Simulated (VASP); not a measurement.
TiSi18N24 (a cell with a defect), 43 atoms in the cell. The cell holds a defect, 43 atoms: a = 7.663 Å, b = 7.663 Å, c = 8.778 Å, α = 90.00°, β = 90.00°, γ = 120.00°. 

```yaml
Program: VASP 6.6.1
Task: single point
Functional: PBE
Potentials_or_basis: VASP PAW PBE potentials, release 64 (Si, N, Ti_sv)
Cutoff: 520 eV
k_mesh: 1 × 1 × 1, shifted
Occupations: fermi-dirac, width 0.01 eV
Spin: no spin polarisation
Dipole_correction: no
Further_INCAR_settings: LREAL = Auto; ALGO = Normal; EDIFF = 1e-07; NBANDS = 129
```

Potentials or basis: VASP PAW PBE potentials, release 64 (Si, N, Ti_sv).

Command:

```bash
$ cat potpaw_PBE.64/Si/POTCAR potpaw_PBE.64/N/POTCAR potpaw_PBE.64/Ti_sv/POTCAR > POTCAR
$ mpirun -np 1 vasp_std > vasp.out
```

Hardware: 1 thread of Intel(R) Xeon(R) Platinum 8488C (Sapphire Rapids), with other jobs on the host.

Task: Estimate the wall time of this run.

Result: Wall time 14 min on 1 thread of Intel(R) Xeon(R) Platinum 8488C (Sapphire Rapids), with other jobs on the host, peak memory 0.66 GiB. Counts: scf iterations 19, k points 6.
